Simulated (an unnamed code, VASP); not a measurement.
## Two plane-wave programs on Na

File POSCAR:

```
Na
1.0
    3.5786509477      0.0000000000      0.0000000000
   -1.7893254739      3.0992026320      0.0000000000
    0.0000000000      0.0000000000      5.8463000000
Na
2
Direct
    0.3333333333      0.6666666667      0.2500000000
    0.6666666667      0.3333333333      0.7500000000
```

The input INCAR.step1:

```
PREC = Accurate
ENCUT = 520
ISMEAR = 0
SIGMA = 0.15
LREAL = False
LASPH = True
NELM = 60
NBANDS = 14
GGA = PE
ALGO = Normal
EDIFF = 1E-4
LWAVE = True
LCHARG = False
```

File INCAR.step2:

```
PREC = Accurate
ENCUT = 520
EDIFF = 1E-7
ISMEAR = 0
SIGMA = 0.15
LREAL = False
LASPH = True
NELM = 60
ALGO = Normal
ISIF = 2
LWAVE = False
LCHARG = True
METAGGA = R2SCAN
LMIXTAU = True
LELF = True
LVHAR = True
NBANDS = 14
ISTART = 1
```

KPOINTS

```
regular mesh
0
Gamma
  12 12 8
```

Input for the unnamed code:

```yaml
crystal:
  lattice:
    - [3.5786509477, 0.0, 0.0]
    - [-1.7893254739, 3.099202632, 0.0]
    - [0.0, 0.0, 5.8463]
  atoms:
    - { symbol: Na, position: [0.3333333333, 0.6666666667, 0.25] }
    - { symbol: Na, position: [0.6666666667, 0.3333333333, 0.75] }
basis:
  ecutwfc: 500
kpoints:
  mp_grid: { grid: [12, 12, 8] }
hamiltonian:
  xc: r2scan
scf:
  occupations: { method: gaussian, width: 0.15 }
output:
  forces: true
  stress: true
  eigenvalues: true
```

Change from the starting cell: strain -0.050 along x and y, -0.050 along z, atoms carried along.

Alike in both runs: task single point; functional r2SCAN; k mesh 12 × 12 × 8; occupations gaussian, width 0.15 eV; no spin polarisation.

|  | VASP | unnamed code |
| --- | --- | --- |
| version | VASP 6.6.1 | unnamed code |
| potentials or method | VASP PAW PBE potentials, release 64 (Na_pv) | scalar-relativistic, plane waves, PAW |
| plane-wave cutoff (eV) | 520 | 500 |
| valence electrons in the cell | 14 | 18 |

VASP gave:

| Item | Value |
| --- | --- |
| gap on the k mesh at the Fermi level (eV) | none |
| pressure (GPa) | 1.5 |
| traceless stress, the component that is largest in VASP (GPa) | -0.08 |

**Question.** Which values does the unnamed code return?

**Answer.** gap on the k mesh at the Fermi level (eV): none; pressure (GPa): 1.5; traceless stress, the component that is largest in VASP (GPa): -0.09.

VASP's potentials were made for PBE, not for r2SCAN. A gap of «none» marks a metal or a gap that the smearing closes. VASP's potentials hold 14 valence electrons a cell and the unnamed code's 18, so a difference there can come from the potentials and not from the codes.

How long it took:

|  | unnamed code | VASP |
| --- | --- | --- |
| wall time | 9.1 s | not given |
| run on | 1 thread | 1 core |
| processor | Arm Neoverse V1 | virtual AMD Turin |
| launch command | `dft run input.yaml --threads 1 --pin off --max-ram 2560MiB --backend cpu --events-out ev --progress --plain --runs-dir out` | `mpirun -np 1 vasp_std > vasp.out` |

Each run was timed once on a shared host, so it is rough. A run may also have computed things that aren't shown. The unnamed code was a development build. These times show the scale of the cost.
